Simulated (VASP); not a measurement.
Set up this calculation in VASP 6.6.1, as the native input.

| Item | Value |
| --- | --- |
| Task | single point |
| Functional | LDA |
| Potentials or basis | VASP PAW LDA potentials, release 64 (Pd) |
| Cutoff | 500 eV |
| k mesh | 18 × 18 × 18 |
| Occupations | gaussian, width 0.1 eV |
| Spin | no spin polarisation |
| Dipole correction | no |
| Further INCAR settings | ALGO = Normal; EDIFF = 1e-06; NBANDS = 11 |

The structure of Pd lies in POSCAR:

```
Pd
1.0
   -1.5273333620      1.5273333620      1.5273333620
    1.5273333620     -1.5273333620      1.5273333620
    1.5273333620      1.5273333620     -1.5273333620
Pd
1
Direct
    0.0000000000      0.0000000000      0.0000000000
```

This isn't the form of Pd at room conditions, which is fcc.

The input as run:

INCAR

```
PREC = Accurate
ENCUT = 500
EDIFF = 1E-6
ISMEAR = 0
SIGMA = 0.1
LREAL = False
LASPH = True
NELM = 120
ALGO = Normal
ISIF = 2
LWAVE = False
LCHARG = False
NBANDS = 11
GGA_COMPAT = False
```

KPOINTS

```
regular mesh
0
Gamma
  18 18 18
```

Potentials or basis: VASP PAW LDA potentials, release 64 (Pd).

Launch:

```bash
$ cat potpaw_LDA.64/Pd/POTCAR > POTCAR
$ mpirun -np 1 vasp_std > vasp.out
```

It gave:

```
Pressure               : 0.3 GPa
Band gap on the k mesh : zero (bands 5 and 6 overlap by 1.77 eV)
```

Run time: 17 s on 1 thread of Intel Xeon 8481C (shared host), peak memory 0.14 GiB.
